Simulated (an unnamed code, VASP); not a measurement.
## Two plane-wave programs on K3AlO2

```xyz
6
Lattice="4.6836 0.0000 0.0000 -2.3418 4.0561 0.0000 0.0000 0.0000 6.7599" Properties=species:S:1:pos:R:3 pbc="T T T"
K     0.0000    0.0000    3.3800
K     0.0000    2.7041    0.0000
K     0.0000    2.7041    3.3800
Al    0.0000    0.0000    0.0000
O     2.3418    1.3520    1.7038
O     2.3418    1.3520    5.0562
```

Change from the starting cell: species swapped into the Ce2CoSi3 type (P-6m2, No. 187).

Alike in both runs: task relaxation of cell and atoms; functional PBE; k mesh 12 × 12 × 6; occupations gaussian, width 0.02 eV; no spin polarisation.

|  | VASP | unnamed code |
| --- | --- | --- |
| version | VASP 6.6.1 | unnamed code |
| potentials or method | VASP PAW PBE potentials, release 64 (K_sv, Al, O) | scalar-relativistic, plane waves, PAW |
| plane-wave cutoff (eV) | 600 | 420 |
| valence electrons in the cell | 42 | 42 |

```tsv
	VASP	unnamed code	unnamed code less VASP
gap on the k mesh at the Fermi level, each at its own relaxed structure (eV)	0.27	0.29	+0.020
relaxed volume (Å³/atom)	21.48	21.39	-0.091
relaxed length of the cell vector where the two differ most in proportion (Å)	4.697	4.688	-0.0085
```

How long it took:

|  | VASP | unnamed code |
| --- | --- | --- |
| wall time | not given | 259 s |
| run on | 1 core | 1 thread |
| processor | Intel Xeon 6975P-C (Granite Rapids) | AMD EPYC (Zen 3) |
| launch command | `mpirun -np 1 vasp_std > vasp.out` | `dft run input.yaml --threads 1 --pin off --max-ram 2560MiB --backend cpu --events-out ev --progress --plain --runs-dir out` |

Each time is that of a single run on a host shared with other jobs, which can slow it. The unnamed code's time covers its whole relaxation, of 4 steps. The unnamed code was a development build.
